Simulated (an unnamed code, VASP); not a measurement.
**Ti2Ge5Ru in VASP and in the unnamed code**

The input INCAR:

```
PREC     = Accurate       # precision mode
ENCUT    = 600            # plane-wave cutoff, eV
EDIFF    = 1E-7           # SCF threshold, eV
ISMEAR   = 0              # smearing method
SIGMA    = 0.2            # smearing width, eV
LREAL    = F              # projectors in reciprocal space
LASPH    = T              # aspherical terms in the spheres
NELM     = 60             # most SCF steps
ALGO     = Normal         # electronic algorithm
ISIF     = 3              # what is computed and relaxed
LWAVE    = F              # write WAVECAR
LCHARG   = F              # write CHGCAR
GGA      = PE             # functional
IBRION   = 2              # ionic algorithm
NSW      = 36             # ionic steps
EDIFFG   = -0.08          # ionic threshold
```

The input KPOINTS:

```
regular mesh
0
Gamma
  4 3 3
```

The input POSCAR:

```
Ti2Ge5Ru
1.0
    4.3682316000      0.0000000000      0.0000000000
    0.0000000000      5.0947995400      0.0000000000
    0.0000000000      0.0000000000      6.8569028200
Ti Ge Ru
2 5 1
Direct
    0.0000000000      0.5000000000      0.5000000000
    0.5000000000      0.5000000000      0.5000000000
    0.0000000000      0.7434803200      0.2571554300
    0.0000000000      0.7434803200      0.7428445700
    0.0000000000      0.2565196800      0.7428445700
    0.0000000000      0.2565196800      0.2571554300
    0.0000000000      0.0000000000      0.0000000000
    0.5000000000      0.0000000000      0.0000000000
```

Input for the unnamed code:

```yaml
crystal:
  lattice:
    - [4.3682316, 0.0, 0.0]
    - [0.0, 5.09479954, 0.0]
    - [0.0, 0.0, 6.85690282]
  atoms:
    - { symbol: Ti, position: [0.0, 0.5, 0.5] }
    - { symbol: Ti, position: [0.5, 0.5, 0.5] }
    - { symbol: Ge, position: [0.0, 0.74348032, 0.25715543] }
    - { symbol: Ge, position: [0.0, 0.74348032, 0.74284457] }
    - { symbol: Ge, position: [0.0, 0.25651968, 0.74284457] }
    - { symbol: Ge, position: [0.0, 0.25651968, 0.25715543] }
    - { symbol: Ge, position: [0.0, 0.0, 0.0] }
    - { symbol: Ru, position: [0.5, 0.0, 0.0] }
basis:
  ecutwfc: 420
kpoints:
  mp_grid: { grid: [4, 3, 3] }
hamiltonian:
  xc: pbe
scf:
  occupations: { method: gaussian, width: 0.2 }
  lower_state_search: "off"
output:
  forces: true
  stress: true
  eigenvalues: true
relax:
  adjacent_minimum: "off"
  f_tol: 0.08
  max_steps: 16
  cell: { stress_tol: 0.8 }
```

Alike in both runs: task relaxation of cell and atoms; functional PBE; k mesh 4 × 3 × 3; occupations gaussian, width 0.2 eV; no spin polarisation.

```csv
,VASP,unnamed code
version,VASP 6.6.1,unnamed code
potentials or method,"VASP PAW PBE potentials, release 64 (Ti_sv, Ge_d, Ru_pv), cutoff 600 eV","scalar-relativistic, plane waves, PAW"
valence electrons in the cell,108,110
```

The unnamed code gave:

```
gap on the k mesh at the Fermi level, each at its own relaxed structure (eV) : none
relaxed volume (Å³/atom)                                                     : 27.94
relaxed length of the cell vector where the two differ most in proportion (Å)              : 6.447
```

Question: Which values does VASP return?

Answer: gap on the k mesh at the Fermi level, each at its own relaxed structure (eV): none; relaxed volume (Å³/atom): 27.88; relaxed length of the cell vector where the two differ most in proportion (Å): 6.380.

A gap of «none» marks a metal or a gap that the smearing closes. VASP's potentials hold 108 valence electrons a cell and the unnamed code's 110, so a difference there can come from the potentials and not from the codes.

The k mesh is coarse, so the values compare programs but aren't converged. Noted on VASP's run: the volume moved by over 15 %.

Cost of the runs:

|  | VASP | unnamed code |
| --- | --- | --- |
| wall time | not given | 267 s |
| run on | 1 core | 1 thread |
| processor | Intel Xeon Platinum 8488C (Sapphire Rapids) | Intel Xeon at 2.5 GHz (Skylake/Cascade Lake) |
| launch command | `mpirun -np 1 vasp_std > vasp.out` | `dft run input.yaml --threads 1 --pin off --max-ram 2560MiB --backend cpu --events-out ev --progress --plain --runs-dir out` |

Each time is that of a single run on a host shared with other jobs, which can slow it. The unnamed code's time covers its whole relaxation, of 15 steps. The unnamed code was a development build. These times show the scale of the cost.
